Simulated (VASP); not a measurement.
# Al3InAs4 (P-4m2) in VASP: single point with PBE

Aim: the single point of Al3InAs4 with PBE.

Program: VASP 6.6.1. These are calculated values, not measurements. Logs are shortened: lines on timing, memory, paths and dates and some standing lists are left out, and cuts for length are marked.

### Step 1. The cell of the first run

The structure is tetragonal, space group P-4m2 (No. 115). The conventional cell has a = 4.125 Å, b = 4.125 Å, c = 11.693 Å, α = 90.00°, β = 90.00°, γ = 90.00°. Within 3.3 Å of Al (site symmetry 2mm) lie 4 As at 2.48 to 2.50 Å. Within 3.3 Å of Al (site symmetry -4m2) lie 4 As at 2.50 Å. In (site symmetry -4m2) has 4 As at 2.64 Å within 3.5 Å. As (site symmetry 2mm) has 2 Al at 2.48 Å and 2 In at 2.64 Å within 3.3 Å. As (site symmetry 2mm) has 4 Al at 2.50 Å within 3.3 Å.

### Step 2. Single point, PBE

Contents of POSCAR:

```
Al3InAs4
1.0
    4.1252185259      0.0000000000      0.0000000000
    0.0000000000      4.1252185259      0.0000000000
    0.0000000000      0.0000000000     11.6931033602
Al In As
3 1 4
Direct
    0.5000000000      0.5000000000      0.2591660295
    0.0000000000      0.0000000000      0.5000000000
    0.5000000000      0.5000000000      0.7408339705
    0.0000000000      0.0000000000      0.0000000000
    0.5000000000      0.0000000000      0.1407228452
    0.0000000000      0.5000000000      0.3796155796
    0.5000000000      0.0000000000      0.6203844204
    0.0000000000      0.5000000000      0.8592771548
```

Contents of INCAR.step1:

```
ALGO = Normal ; EDIFF = 1E-6
ENCUT = 400 ; GGA = PE
GGA_COMPAT = False ; ISIF = 2
ISMEAR = 0 ; LASPH = True
LCHARG = True ; LORBIT = 11
LREAL = False ; LWAVE = False
NBANDS = 31 ; NEDOS = 2001
NELM = 120 ; PREC = Accurate
SIGMA = 0.02
```

Contents of KPOINTS.step1:

```
k-points
0
Gamma
  8 8 4
```

Contents of INCAR.step2:

```
ALGO = Normal ; EDIFF = 1E-6
ENCUT = 400 ; GGA = PE
GGA_COMPAT = False ; ICHARG = 11
ISIF = 2 ; ISMEAR = -5
LASPH = True ; LCHARG = False
LORBIT = 11 ; LREAL = False
LWAVE = False ; NEDOS = 1001
NELM = 120 ; PREC = Accurate
SIGMA = 0.02
```

Contents of KPOINTS.step2:

```
k-points
0
Gamma
  12 12 6
```

Potentials or basis: VASP PAW PBE potentials, release 64 (Al, In_d, As).

Launch:

```console
> cat potpaw_PBE.64/Al/POTCAR potpaw_PBE.64/In_d/POTCAR potpaw_PBE.64/As/POTCAR > POTCAR
> cp INCAR.step1 INCAR
> cp KPOINTS.step1 KPOINTS
> mpirun -np 1 vasp_std > vasp.out
> cp INCAR.step2 INCAR
> cp KPOINTS.step2 KPOINTS
> mpirun -np 1 vasp_std > vasp.out
```

OUTCAR:

```text
EDIFF = 1E-6
   ENCUT = 400
   GGA = PE
   ICHARG = 11
   ISIF = 2
   ISMEAR = -5
   LASPH = True
   LORBIT = 11
   LREAL = False
   NELM = 120
   PREC = Accurate

 ion  position               nearest neighbor table
   1  0.500  0.500  0.259-   5 2.48   5 2.48   6 2.50   6 2.50
   2  0.000  0.000  0.500-   6 2.50   7 2.50   6 2.50   7 2.50
   3  0.500  0.500  0.741-   8 2.48   8 2.48   7 2.50   7 2.50
   4  0.000  0.000  0.000-   5 2.64   8 2.64   8 2.64   5 2.64
   5  0.500  0.000  0.141-   1 2.48   1 2.48   4 2.64   4 2.64
   6  0.000  0.500  0.380-   2 2.50   2 2.50   1 2.50   1 2.50
   7  0.500  0.000  0.620-   2 2.50   2 2.50   3 2.50   3 2.50
   8  0.000  0.500  0.859-   3 2.48   3 2.48   4 2.64   4 2.64

  LATTYP: Found a simple tetragonal cell.
 ALAT       =     4.1252185259
 C/A-ratio  =     2.8345415611

  Lattice vectors:

 A1 = (   4.1252185259,   0.0000000000,   0.0000000000)
 A2 = (   0.0000000000,   4.1252185259,   0.0000000000)
 A3 = (   0.0000000000,   0.0000000000,  11.6931033602)

Analysis of symmetry for initial positions (statically):
=====================================================================
 Subroutine PRICEL returns:
 Original cell was already a primitive cell.

 Routine SETGRP: Setting up the symmetry group for a
 simple tetragonal supercell.

 Subroutine GETGRP returns: Found  8 space group operations
 (whereof  8 operations were pure point group operations)
 out of a pool of 16 trial point group operations.

The static configuration has the point symmetry D_2d.

Analysis of symmetry for dynamics (positions and initial velocities):
=====================================================================
 Subroutine PRICEL returns:
 Original cell was already a primitive cell.

 Routine SETGRP: Setting up the symmetry group for a
 simple tetragonal supercell.

 Subroutine GETGRP returns: Found  8 space group operations
 (whereof  8 operations were pure point group operations)
 out of a pool of 16 trial point group operations.

The dynamic configuration has the point symmetry D_2d.

 Subroutine INISYM returns: Found  8 space group operations
 (whereof  8 operations are pure point group operations),
 and found     1 'primitive' translations

----------------------------------------------------------------------------------------

                                     Primitive cell

  volume of cell :     198.9865

  direct lattice vectors                    reciprocal lattice vectors
     4.125218526  0.000000000  0.000000000     0.242411400  0.000000000  0.000000000
     0.000000000  4.125218526  0.000000000     0.000000000  0.242411400  0.000000000
     0.000000000  0.000000000 11.693103360     0.000000000  0.000000000  0.085520496

  length of vectors
     4.125218526  4.125218526 11.693103360     0.242411400  0.242411400  0.085520496

  position of ions in fractional coordinates (direct lattice)
     0.500000000  0.500000000  0.259166030
     0.000000000  0.000000000  0.500000000
     0.500000000  0.500000000  0.740833970
     0.000000000  0.000000000  0.000000000
     0.500000000  0.000000000  0.140722845
     0.000000000  0.500000000  0.379615580
     0.500000000  0.000000000  0.620384420
     0.000000000  0.500000000  0.859277155

  ion indices of the primitive-cell ions
   primitive index   ion index
                 1           1
                 2           2
                 3           3
                 4           4
                 5           5
                 6           6
                 7           7
                 8           8

----------------------------------------------------------------------------------------

 KPOINTS: k-points

Automatic generation of k-mesh.
 Grid dimensions read from file:
 generate k-points for:   12   12    6

 Generating k-lattice:

  Cartesian coordinates                     Fractional coordinates (reciprocal lattice)
     0.020200950  0.000000000  0.000000000     0.083333333  0.000000000  0.000000000
     0.000000000  0.020200950  0.000000000     0.000000000  0.083333333  0.000000000
     0.000000000  0.000000000  0.014253416     0.000000000  0.000000000  0.166666667

  Length of vectors
     0.020200950  0.020200950  0.014253416

  Shift w.r.t. Gamma in fractional coordinates (k-lattice)
     0.000000000  0.000000000  0.000000000

 TETIRR: Found   1296 inequivalent tetrahedra from     5184

 Subroutine IBZKPT returns following result:
 ===========================================

 Found    112 irreducible k-points:

 Following reciprocal coordinates:
            Coordinates               Weight
  0.000000  0.000000  0.000000      1.000000
  0.083333  0.000000  0.000000      4.000000
  0.166667  0.000000  0.000000      4.000000
  0.250000  0.000000  0.000000      4.000000
  0.333333  0.000000  0.000000      4.000000
  0.416667  0.000000  0.000000      4.000000
[... 16 lines left out ...]
  0.333333  0.333333  0.000000      4.000000
  0.416667  0.333333  0.000000      8.000000
 [... further k-points ...]
   k-points           NKPTS =    112   k-points in BZ     NKDIM =    112   number of bands    NBANDS=     26
   number of dos      NEDOS =   1001   number of ions     NIONS =      8
   total plane-waves  NPLWV =  62720
   dimension x,y,z NGX =    28 NGY =   28 NGZ =   80
   dimension x,y,z NGXF=    56 NGYF=   56 NGZF=  160
   ions per type =               3   1   4
   NGX,Y,Z   is equivalent  to a cutoff of  11.28, 11.28, 11.37 a.u.
   NGXF,Y,Z  is equivalent  to a cutoff of  22.57, 22.57, 22.75 a.u.
 SYSTEM =  unknown system
   PREC   = accura    normal or accurate (medium, high low for compatibility)
   ISTART =      0    job   : 0-new  1-cont  2-samecut
   ICHARG =     11    charge: 1-file 2-atom 10-const
   ISPIN  =      1    spin polarized calculation?
   LNONCOLLINEAR =      F non collinear calculations
   LSORBIT =      F    spin-orbit coupling
   LASPH  =      T    aspherical Exc in radial PAW
   ENCUT  =  400.0 eV  29.40 Ry    5.42 a.u.   6.73  6.73 19.07*2*pi/ulx,y,z
   NELM   =    120;   NELMIN=  2; NELMDL=  0     # of ELM steps
   EDIFF  = 0.1E-05   stopping-criterion for ELM
   LREAL  =      F    real-space projection
   EDIFFG = 0.1E-04   stopping-criterion for IOM
   NSW    =      0    number of steps for IOM
   IBRION =     -1    ionic relax: 0-MD 1-quasi-New 2-CG
   NFREE  =      0    steps in history (QN), initial steepest desc. (CG)
   ISIF   =      2    stress and relaxation
   ISYM   =      2    0-nonsym 1-usesym 2-fastsym
   POTIM  = 0.5000    time-step for ionic-motion
   TEBEG  =    0.0;   TEEND  =   0.0 temperature during run
   PSTRESS=    0.0 pullay stress
   NELECT =      42.0000    total number of electrons
   NUPDOWN=      -1.0000    fix difference up-down
   EMIN   =  10.00;   EMAX   =-10.00  energy-range for DOS
   EFERMI =   0.00;   METHOD = LEGACY
   ISMEAR =    -5;   SIGMA  =   0.02  broadening in eV -4-tet -1-fermi 0-gaus
   EFERMI_NEDOS =   21; number of points for ismear=-14 and -15
   IALGO  =     38    algorithm
   IMIX   =      4    mixing-type and parameters
     AMIX     =   0.40;   BMIX     =  1.00
     AMIX_MAG =   1.60;   BMIX_MAG =  1.00
  volume/ion in A,a.u.               =      24.87       167.85
  Fermi-wavevector in a.u.,A,eV,Ry     =   0.974728  1.841968 12.926818  0.950094
  Thomas-Fermi vector in A             =   2.105211
   LORBIT       =     11    0 simple, 1 ext, 2 COOP (PROOUT), +10 PAW based schemes
   GGA     = PE    functional components
   LHFCALC =     F    Hartree Fock is set to
   AEXX    =    0.0000 exact exchange contribution
   IVDW    =     0    specifies the selected vdW correction
   LEPSILON=     F    determine dielectric tensor
   LRPA    =     F    only Hartree local field effects (RPA)
 non-spin polarized calculation
 Fermi weights with tetrahedron method with Bloechl corrections
  energy-cutoff  :      400.00
  volume of cell :      198.99
 maximum number of plane-waves:      3652
 NGX is ok and might be reduce to    28

 number of electron      41.9999967 magnetization

 Free energy of the ion-electron system (eV)
  ---------------------------------------------------
  ext. energy  EPLUGINS =         0.00000000
  ---------------------------------------------------
  free energy    TOTEN  =       -35.78094719 eV

  energy without entropy =      -35.78094719  energy(sigma->0) =      -35.78094719

 E-fermi :   3.8070     XC(G=0):  -8.9080

 val. band max:        3.7899586484   @ k =   0.0000   0.0000   0.0000
 cond. band min:       4.8278676478   @ k =   0.0000   0.0000   0.0000
 fundamental gap:      1.0379089994
 Fermi energy:         3.8069916267

 k-point     1 :       0.0000    0.0000    0.0000
  band No.  band energies     occupation
      1     -10.4248      2.00000
      2     -10.2801      2.00000
      3     -10.2801      2.00000
      4     -10.2154      2.00000
      5     -10.2096      2.00000
      6      -7.9156      2.00000
[... 18 lines left out ...]
     25       6.1307      0.00000
     26       6.4089      0.00000

 k-point     2 :       0.0833    0.0000    0.0000
  band No.  band energies     occupation
      1     -10.4218      2.00000
      2     -10.2858      2.00000
      3     -10.2799      2.00000
      4     -10.2143      2.00000
      5     -10.2109      2.00000
      6      -7.8720      2.00000
[... 18 lines left out ...]
     25       6.3333      0.00000
     26       6.6156      0.00000

 k-point     3 :       0.1667    0.0000    0.0000
  band No.  band energies     occupation
      1     -10.4139      2.00000
      2     -10.3010      2.00000
      3     -10.2792      2.00000
      4     -10.2143      2.00000
      5     -10.2111      2.00000
      6      -7.7438      2.00000
[... 18 lines left out ...]
     25       6.7797      0.00000
     26       7.0812      0.00000

 k-point     4 :       0.2500    0.0000    0.0000
  band No.  band energies     occupation
      1     -10.4046      2.00000
      2     -10.3198      2.00000
      3     -10.2783      2.00000
      4     -10.2190      2.00000
      5     -10.2064      2.00000
      6      -7.5398      2.00000
[... 18 lines left out ...]
     25       6.5890      0.00000
     26       7.7678      0.00000
[... 496 lines left out ...]
      1     -10.3924      2.00000
      2     -10.3558      2.00000
      3     -10.2688      2.00000
      4     -10.2406      2.00000
      5     -10.1906      2.00000
      6      -6.4696      2.00000
[... 18 lines left out ...]
     25       7.1684      0.00000
     26       7.3853      0.00000

 k-point    23 :       0.3333    0.3333    0.0000
  band No.  band energies     occupation
      1     -10.3849      2.00000
      2     -10.3623      2.00000
      3     -10.2668      2.00000
      4     -10.2410      2.00000
      5     -10.1922      2.00000
      6      -6.7262      2.00000
[... 18 lines left out ...]
     25       7.0366      0.00000
     26       7.1041      0.00000

 k-point    24 :       0.4167    0.3333    0.0000
  band No.  band energies     occupation
      1     -10.3869      2.00000
      2     -10.3692      2.00000
      3     -10.2589      2.00000
      4     -10.2451      2.00000
      5     -10.1892      2.00000
      6      -6.5013      2.00000
[... 18 lines left out ...]
     25       7.0940      0.00000
     26       7.3011      0.00000

 [... further k-points ...]

------------------------ aborting loop because EDIFF is reached ----------------------------------------

  FORCE on cell =-STRESS in cart. coord.  units (eV):
  Direction    XX          YY          ZZ          XY          YZ          ZX
  --------------------------------------------------------------------------------------
  -------------------------------------------------------------------------------------
  Total        0.1208511      0.1208511      0.1527559      0.0000000      0.0000000     -0.0000000
  in kB        0.9730552      0.9730552      1.2299427      0.0000000      0.0000000     -0.0000000
  external PRESSURE =       1.0586844 kB  Pullay stress =       0.0000000 kB

 VOLUME and BASIS-vectors are now :
 -----------------------------------------------------------------------------
  energy-cutoff  :      400.00
  volume of cell :      198.99
      direct lattice vectors                 reciprocal lattice vectors
     4.125218526  0.000000000  0.000000000     0.242411400  0.000000000  0.000000000
     0.000000000  4.125218526  0.000000000     0.000000000  0.242411400  0.000000000
     0.000000000  0.000000000 11.693103360     0.000000000  0.000000000  0.085520496

 POSITION                                       TOTAL-FORCE (eV/Angst)
 -----------------------------------------------------------------------------------
      2.06261      2.06261      3.03046         0.000000      0.000000     -0.000052
      0.00000      0.00000      5.84655         0.000000     -0.000000      0.000000
      2.06261      2.06261      8.66265         0.000000      0.000000      0.000052
      0.00000      0.00000      0.00000         0.000000     -0.000000      0.000000
      2.06261      0.00000      1.64549        -0.000000     -0.000000     -0.003411
      0.00000      2.06261      4.43888         0.000000     -0.000000     -0.000194
      2.06261      0.00000      7.25422         0.000000     -0.000000      0.000194
      0.00000      2.06261     10.04762         0.000000      0.000000      0.003411
 -----------------------------------------------------------------------------------
    total drift:                                0.000000     -0.000000      0.000000

  FREE ENERGIE OF THE ION-ELECTRON SYSTEM (eV)
  ---------------------------------------------------
  free  energy   TOTEN  =       -35.7809471931 eV

  energy  without entropy=      -35.7809471931  energy(sigma->0) =      -35.78094719

 total charge

# of ion       s       p       d       tot
------------------------------------------
    1        0.404   0.350   0.000   0.754
    2        0.404   0.349   0.000   0.753
    3        0.404   0.350   0.000   0.754
    4        0.845   0.717   9.886  11.448
    5        1.206   1.608   0.022   2.836
    6        1.197   1.640   0.022   2.859
    7        1.197   1.640   0.022   2.859
    8        1.206   1.608   0.022   2.836
--------------------------------------------------
tot          6.864   8.262   9.974  25.100
```

Run time: 12 min. Hardware: 1 thread of Oxide Virtual Turin-like, shared host; peak memory 0.47 GiB.

What came out:

```yaml
Valence_electrons_inside_the_program's_atomic_spheres: Al 0.75; In 11.45; As 2.84, 2.86 (each value once)
```

Caveat: spin-orbit coupling is left out, which moves the levels of the heavy elements.
